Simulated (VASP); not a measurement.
Input of a VASP 6.6.1 run:

File INCAR:

```
SYSTEM = BiH
PREC     = Accurate       ! precision mode
ENCUT    = 500            ! plane-wave cutoff, eV
EDIFF    = 1E-7           ! SCF threshold, eV
ISMEAR   = 0              ! smearing method
SIGMA    = 0.1            ! smearing width, eV
LREAL    = .FALSE.        ! projectors in reciprocal space
LASPH    = .TRUE.         ! aspherical terms in the spheres
NELM     = 120            ! most SCF steps
ALGO     = Normal         ! electronic algorithm
ISIF     = 3              ! what is computed and relaxed
LWAVE    = .FALSE.        ! write WAVECAR
LCHARG   = .FALSE.        ! write CHGCAR
GGA      = PE             ! functional
IBRION   = 2              ! ionic algorithm
NSW      = 90             ! ionic steps
EDIFFG   = -0.04          ! ionic threshold
GGA_COMPAT= .FALSE.      
NELMIN   = 4
```

KPOINTS

```
regular mesh
0
G
  6 6 6
  0 0 0
```

Contents of POSCAR:

```
BiH
1.0
    3.7648636197      0.0000000000      0.0000000000
   -1.8824318098      3.2604675364      0.0000000000
    0.0000000000      0.0000000000      3.5230626122
Bi H
1 1
Direct
    0.0000000000      0.0000000000      0.0000000000
    0.6666666667      0.3333333333      0.0000000000
```

Potentials or basis: VASP PAW PBE potentials, release 64 (Bi_d, H).

Command:

```bash
$ cat potpaw_PBE.64/Bi_d/POTCAR potpaw_PBE.64/H/POTCAR > POTCAR
$ mpirun -np 1 vasp_std > vasp.out
```

Predict the relaxed cell.

a = 3.851 Å, b = 3.851 Å, c = 3.222 Å, α = 90.00°, β = 90.00°, γ = 120.00°.

Estimate the relaxed volume.

20.68 Å³/atom.

Estimate the space group after relaxing (to 0.1 Å).

P-6m2 (No. 187).

Predict the band gap on the k mesh.

zero (bands 8 and 9 overlap by 2.83 eV).

Stress tensor (GPa, compression positive):
```
0.11 0.00 0.00
0.00 0.11 0.00
0.00 0.00 0.02
```

Caveat: spin-orbit coupling is left out, which moves the levels of the heavy elements.

The PBE cell relaxation behind this (2 atoms in its input) needed 22 s on one MPI rank of Intel Xeon (Emerald Rapids). The host was shared with other jobs, which can slow a run.
